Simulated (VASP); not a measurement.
# MgO (Fm-3m) in VASP: a series of runs, part 2 of 2

VASP 6.6.1. The steps go on from the part before.

## (4) Single point, PBE+D3(BJ)

This run uses another cell than the first one, of 9.59 Å³/atom.

File INCAR:

```
  PREC = Accurate
  ENCUT = 600
  EDIFF = 1E-6
  ISMEAR = 0
  SIGMA = 0.1
  LREAL = False
  LASPH = True
  NELM = 120
  ALGO = Normal
  ISIF = 2
  LWAVE = False
  LCHARG = False
  GGA = PE
  IVDW = 12
  NBANDS = 11
  GGA_COMPAT = False
```

File KPOINTS:

```
Automatic mesh
0
Gamma
  8 8 8
```

File POSCAR:

```
MgO
1.0
    0.0000000000      2.1245000000      2.1245000000
    2.1245000000      0.0000000000      2.1245000000
    2.1245000000      2.1245000000      0.0000000000
Mg O
1 1
Direct
    0.0000000000      0.0000000000      0.0000000000
    0.5000000000      0.5000000000      0.5000000000
```

Potentials or basis: VASP PAW PBE potentials, release 64 (Mg, O).

On the command line:

```
> cat potpaw_PBE.64/Mg/POTCAR potpaw_PBE.64/O/POTCAR > POTCAR
> mpirun -np 1 vasp_std > vasp.out
```

OUTCAR:

```text
PREC = Accurate
   ENCUT = 600
   EDIFF = 1E-6
   ISMEAR = 0
   LREAL = False
   LASPH = True
   NELM = 120
   ISIF = 2
   GGA = PE
   IVDW = 12
 IVDW          = 12

 ion  position               nearest neighbor table
   1  0.000  0.000  0.000-   2 2.12   2 2.12   2 2.12   2 2.12   2 2.12   2 2.12
   2  0.500  0.500  0.500-   1 2.12   1 2.12   1 2.12   1 2.12   1 2.12   1 2.12

  LATTYP: Found a face centered cubic cell.
 ALAT       =     4.2490000000

  Lattice vectors:

 A1 = (   0.0000000000,   2.1245000000,   2.1245000000)
 A2 = (   2.1245000000,   0.0000000000,   2.1245000000)
 A3 = (   2.1245000000,   2.1245000000,   0.0000000000)

Analysis of symmetry for initial positions (statically):
=====================================================================
 Subroutine PRICEL returns:
 Original cell was already a primitive cell.

 Routine SETGRP: Setting up the symmetry group for a
 face centered cubic supercell.

 Subroutine GETGRP returns: Found 48 space group operations
 (whereof 48 operations were pure point group operations)
 out of a pool of 48 trial point group operations.

The static configuration has the point symmetry O_h .

Analysis of symmetry for dynamics (positions and initial velocities):
=====================================================================
 Subroutine PRICEL returns:
 Original cell was already a primitive cell.

 Routine SETGRP: Setting up the symmetry group for a
 face centered cubic supercell.

 Subroutine GETGRP returns: Found 48 space group operations
 (whereof 48 operations were pure point group operations)
 out of a pool of 48 trial point group operations.

The dynamic configuration has the point symmetry O_h .

 Subroutine INISYM returns: Found 48 space group operations
 (whereof 48 operations are pure point group operations),
 and found     1 'primitive' translations

----------------------------------------------------------------------------------------

                                     Primitive cell

  volume of cell :      19.1779

  direct lattice vectors                    reciprocal lattice vectors
     0.000000000  2.124500000  2.124500000    -0.235349494  0.235349494  0.235349494
     2.124500000  0.000000000  2.124500000     0.235349494 -0.235349494  0.235349494
     2.124500000  2.124500000  0.000000000     0.235349494  0.235349494 -0.235349494

  length of vectors
     3.004496713  3.004496713  3.004496713     0.407637281  0.407637281  0.407637281

  position of ions in fractional coordinates (direct lattice)
     0.000000000  0.000000000  0.000000000
     0.500000000  0.500000000  0.500000000

  ion indices of the primitive-cell ions
   primitive index   ion index
                 1           1
                 2           2

----------------------------------------------------------------------------------------

 KPOINTS: Automatic mesh

Automatic generation of k-mesh.
 Grid dimensions read from file:
 generate k-points for:    8    8    8

 Generating k-lattice:

  Cartesian coordinates                     Fractional coordinates (reciprocal lattice)
    -0.029418687  0.029418687  0.029418687     0.125000000  0.000000000  0.000000000
     0.029418687 -0.029418687  0.029418687     0.000000000  0.125000000  0.000000000
     0.029418687  0.029418687 -0.029418687     0.000000000  0.000000000  0.125000000

  Length of vectors
[... 38 lines left out ...]
   number of dos      NEDOS =    301   number of ions     NIONS =      2
   total plane-waves  NPLWV =  13824
   dimension x,y,z NGX =    24 NGY =   24 NGZ =   24
   dimension x,y,z NGXF=    48 NGYF=   48 NGZF=   48
   ions per type =               1   1
   NGX,Y,Z   is equivalent  to a cutoff of  13.28, 13.28, 13.28 a.u.
   NGXF,Y,Z  is equivalent  to a cutoff of  26.56, 26.56, 26.56 a.u.
 SYSTEM =  unknown system
   PREC   = accura    normal or accurate (medium, high low for compatibility)
   ISTART =      0    job   : 0-new  1-cont  2-samecut
   ICHARG =      2    charge: 1-file 2-atom 10-const
   ISPIN  =      1    spin polarized calculation?
   LNONCOLLINEAR =      F non collinear calculations
   LSORBIT =      F    spin-orbit coupling
   LASPH  =      T    aspherical Exc in radial PAW
   ENCUT  =  600.0 eV  44.10 Ry    6.64 a.u.   6.00  6.00  6.00*2*pi/ulx,y,z
   NELM   =    120;   NELMIN=  2; NELMDL= -5     # of ELM steps
   EDIFF  = 0.1E-05   stopping-criterion for ELM
   LREAL  =      F    real-space projection
   EDIFFG = 0.1E-04   stopping-criterion for IOM
   NSW    =      0    number of steps for IOM
   IBRION =     -1    ionic relax: 0-MD 1-quasi-New 2-CG
   NFREE  =      0    steps in history (QN), initial steepest desc. (CG)
   ISIF   =      2    stress and relaxation
   ISYM   =      2    0-nonsym 1-usesym 2-fastsym
   POTIM  = 0.5000    time-step for ionic-motion
   TEBEG  =    0.0;   TEEND  =   0.0 temperature during run
   PSTRESS=    0.0 pullay stress
   NELECT =       8.0000    total number of electrons
   NUPDOWN=      -1.0000    fix difference up-down
   EMIN   =  10.00;   EMAX   =-10.00  energy-range for DOS
   EFERMI =   0.00;   METHOD = LEGACY
   ISMEAR =     0;   SIGMA  =   0.10  broadening in eV -4-tet -1-fermi 0-gaus
   EFERMI_NEDOS =   21; number of points for ismear=-14 and -15
   IALGO  =     38    algorithm
   IMIX   =      4    mixing-type and parameters
     AMIX     =   0.40;   BMIX     =  1.00
     AMIX_MAG =   1.60;   BMIX_MAG =  1.00
  volume/ion in A,a.u.               =       9.59        64.71
  Fermi-wavevector in a.u.,A,eV,Ry     =   1.223221  2.311552 20.357968  1.496268
  Thomas-Fermi vector in A             =   2.358339
   LORBIT       =      0    0 simple, 1 ext, 2 COOP (PROOUT), +10 PAW based schemes
   GGA     = PE    functional components
   LHFCALC =     F    Hartree Fock is set to
   AEXX    =    0.0000 exact exchange contribution
   IVDW    =    12    specifies the selected vdW correction
   LEPSILON=     F    determine dielectric tensor
   LRPA    =     F    only Hartree local field effects (RPA)
 non-spin polarized calculation
 Gauss-broadening in eV      SIGMA  =   0.10
  energy-cutoff  :      600.00
  volume of cell :       19.18
 maximum number of plane-waves:       652
   NGX = 13   NGY = 13   NGZ = 13

 number of electron       8.0000004 magnetization

 Free energy of the ion-electron system (eV)
  ---------------------------------------------------
  ext. energy  EPLUGINS =         0.00000000
  ---------------------------------------------------
  free energy    TOTEN  =       -11.91486660 eV

  energy without entropy =      -11.91486660  energy(sigma->0) =      -11.91486660

 E-fermi :   3.3974     XC(G=0): -10.9552

 val. band max:        2.9912876878   @ k =   0.0000   0.0000   0.0000
 cond. band min:       7.4678561503   @ k =   0.0000   0.0000   0.0000
 fundamental gap:      4.4765684624
 Fermi energy:         3.3973554612

 k-point     1 :       0.0000    0.0000    0.0000
  band No.  band energies     occupation
      1     -14.1392      2.00000
      2       2.9913      2.00000
      3       2.9913      2.00000
      4       2.9913      2.00000
      5       7.4679      0.00000
      6      18.6443      0.00000
      7      18.6443      0.00000
      8      18.6443      0.00000
      9      22.4906      0.00000
     10      24.2369      0.00000
     11      24.2369      0.00000
[... 309 lines left out ...]
 k-point    24 :      -0.3750    0.2500    0.1250
  band No.  band energies     occupation
      1     -12.7763      2.00000
      2      -0.9073      2.00000
      3       1.1149      2.00000
      4       2.0395      2.00000
      5      12.4791      0.00000
      6      14.9356      0.00000
      7      16.2082      0.00000
      8      19.5711      0.00000
      9      23.2108      0.00000
     10      24.7192      0.00000
     11      28.7340      0.00000

 [... further k-points ...]

------------------------ aborting loop because EDIFF is reached ----------------------------------------

 Edisp (eV)   -0.57062

 E8    (eV) :    -0.2234

  FORCE on cell =-STRESS in cart. coord.  units (eV):
  Direction    XX          YY          ZZ          XY          YZ          ZX
  --------------------------------------------------------------------------------------
  -------------------------------------------------------------------------------------
  Total      -0.64838    -0.64838    -0.64838    -0.00000     0.00000     0.00000
  in kB     -54.16782   -54.16782   -54.16782    -0.00000     0.00000     0.00000
  external pressure =      -54.17 kB  Pullay stress =        0.00 kB

 VOLUME and BASIS-vectors are now :
 -----------------------------------------------------------------------------
  energy-cutoff  :      600.00
  volume of cell :       19.18
      direct lattice vectors                 reciprocal lattice vectors
     0.000000000  2.124500000  2.124500000    -0.235349494  0.235349494  0.235349494
     2.124500000  0.000000000  2.124500000     0.235349494 -0.235349494  0.235349494
     2.124500000  2.124500000  0.000000000     0.235349494  0.235349494 -0.235349494

 POSITION                                       TOTAL-FORCE (eV/Angst)
 -----------------------------------------------------------------------------------
      0.00000      0.00000      0.00000        -0.000000     -0.000000      0.000000
      2.12450      2.12450      2.12450         0.000000      0.000000     -0.000000
 -----------------------------------------------------------------------------------
    total drift:                               -0.000000     -0.000000      0.000000

  FREE ENERGIE OF THE ION-ELECTRON SYSTEM (eV)
  ---------------------------------------------------
  free  energy   TOTEN  =       -12.4854913890 eV

  energy  without entropy=      -12.4854913890  energy(sigma->0) =      -12.48549139
```

OSZICAR:

```text
N       E                     dE             d eps       ncg     rms          rms(c)
DAV:   1     0.215334061010E+02    0.21533E+02   -0.50263E+03   694   0.724E+02
DAV:   2    -0.126630650390E+02   -0.34196E+02   -0.33486E+02   746   0.149E+02
DAV:   3    -0.134679068090E+02   -0.80484E+00   -0.80390E+00   780   0.213E+01
DAV:   4    -0.134699078624E+02   -0.20011E-02   -0.20010E-02   692   0.119E+00
DAV:   5    -0.134699140407E+02   -0.61783E-05   -0.61783E-05   752   0.664E-02    0.719E+00
DAV:   6    -0.119352880243E+02    0.15346E+01   -0.89857E+00   665   0.164E+01    0.227E+00
DAV:   7    -0.119208402830E+02    0.14448E-01   -0.59040E-02   695   0.219E+00    0.135E+00
DAV:   8    -0.119153021271E+02    0.55382E-02   -0.30132E-02   674   0.195E+00    0.248E-01
DAV:   9    -0.119149007956E+02    0.40133E-03   -0.58305E-04   725   0.170E-01    0.141E-01
DAV:  10    -0.119148658701E+02    0.34926E-04   -0.53619E-04   701   0.174E-01    0.814E-03
DAV:  11    -0.119148665951E+02   -0.72494E-06   -0.29759E-06   728   0.144E-02
   1 F= -.12485491E+02 E0= -.12485491E+02  d E =-.228269E-10
```

stdout:

```text
POSCAR found type information on POSCAR MgO
 POSCAR found :  2 types and       2 ions
 scaLAPACK will be used
 LDA part: xc-table for (Slater+PW92), standard interpolation
 POSCAR, INCAR and KPOINTS ok, starting setup
 FFT: planning ... GRIDC
 FFT: planning ... GRID_SOFT
 FFT: planning ... GRID
 WAVECAR not read
 entering main loop
```

Run time: 6.1 s. Hardware: 1 thread of Intel Xeon (Emerald Rapids), shared host; peak memory 0.15 GiB.

What came out:

* Free energy: -12.4855 eV
* Pressure: -5.4 GPa
* Band gap on the k mesh: 4.48 eV
* Dispersion energy per atom: -0.285 eV

Caveat: the cell stands under tension.

## (5) Summary

```csv
task,cell,k mesh,smearing,gap on the mesh (eV),pressure (GPa)
single point,"a = 2.975 Å, angles 60.0°, 2 atoms",10 × 10 × 10,gaussian 0.02 eV,4.76,-1.0
relaxation of cell and atoms,"relaxed from a = 3.004 Å, angles 60.0°, 2 atoms",10 × 10 × 10,gaussian 0.02 eV,4.82,0.0
single point,"a = 3.004 Å, angles 60.0°, 2 atoms",8 × 8 × 8,gaussian 0.1 eV,4.48,-5.4
```

Alike in all rows: level PBE+D3(BJ); potentials or basis VASP PAW PBE potentials, release 64 (Mg, O); no spin polarisation; cutoff (eV) 600.

Caveats: the cell stands under tension (at least some runs).

Absolute energies hang on the potentials; compare differences alone.

## (6) Comparison with measurements

Step 2. A measured gap of MgO is 7.83 eV (quoted in “Electronic structure of alkaline earth and post-transition metal oxides”, 2009, arxiv:0908.1581); the calculated 4.76 eV misses it by -3.07 eV. The value is that of PBE+D3(BJ), without temperature or zero-point motion. Semilocal functionals fall short of measured gaps as a rule.
